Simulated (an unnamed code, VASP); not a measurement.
# Two plane-wave programs on Ta

```
Ta
1.0
    -3.30256   -3.30256    3.30256
    -3.30256    3.30256   -3.30256
     3.30256   -3.30256   -3.30256
Ta
8
Cartesian
  -1.6513 -1.6513 -1.5950
  0.0000 0.0000 -3.3026
  0.0000 -3.3026 0.0000
  1.6513 -1.6513 -1.6513
  -3.3026 0.0000 0.0000
  -1.6513 1.6513 -1.6513
  -1.6513 -1.6513 1.6513
  0.0000 0.0000 0.0000
```

Alike in both runs: task single point; functional PBE; k mesh 10 × 10 × 10; occupations gaussian, width 0.15 eV; no spin polarisation.

|  | VASP | unnamed code |
| --- | --- | --- |
| version | VASP 6.6.1 | unnamed code |
| potentials or method | VASP PAW PBE potentials, release 64 (Ta_pv) | scalar-relativistic, plane waves, PAW |
| plane-wave cutoff (eV) | 520 | 420 |
| valence electrons in the cell | 88 | 104 |

|  | VASP | unnamed code | unnamed code less VASP |
| --- | --- | --- | --- |
| gap on the k mesh at the Fermi level (eV) | none | none | - |
| pressure (GPa) | 3.3 | 3.2 | -0.11 |
| rms of the force components (eV/Å) | 0.139 | 0.138 | 0.0000 |

Atom by atom the forces differ by 0.000 eV/Å (rms over components). A gap of «none» marks a metal or a gap that the smearing closes. VASP's potentials hold 88 valence electrons a cell and the unnamed code's 104, so a difference there can come from the potentials and not from the codes.

Neither program's run includes spin-orbit coupling.

Time and hardware:

|  | VASP | unnamed code |
| --- | --- | --- |
| wall time | not given | 27 s |
| run on | 1 core | 2 threads |
| processor | Intel Xeon Platinum 8488C (Sapphire Rapids) | Intel Xeon Platinum 8259CL (Skylake/Cascade Lake) |
| launch command | `mpirun -np 1 vasp_std > vasp.out` | `dft run input.yaml --threads 2 --pin off --max-ram 5120MiB --backend cpu --events-out ev --progress --plain --runs-dir out` |

Each time is that of a single run on a host shared with other jobs, which can slow it. A run may also have computed things that aren't shown. The unnamed code was a development build.
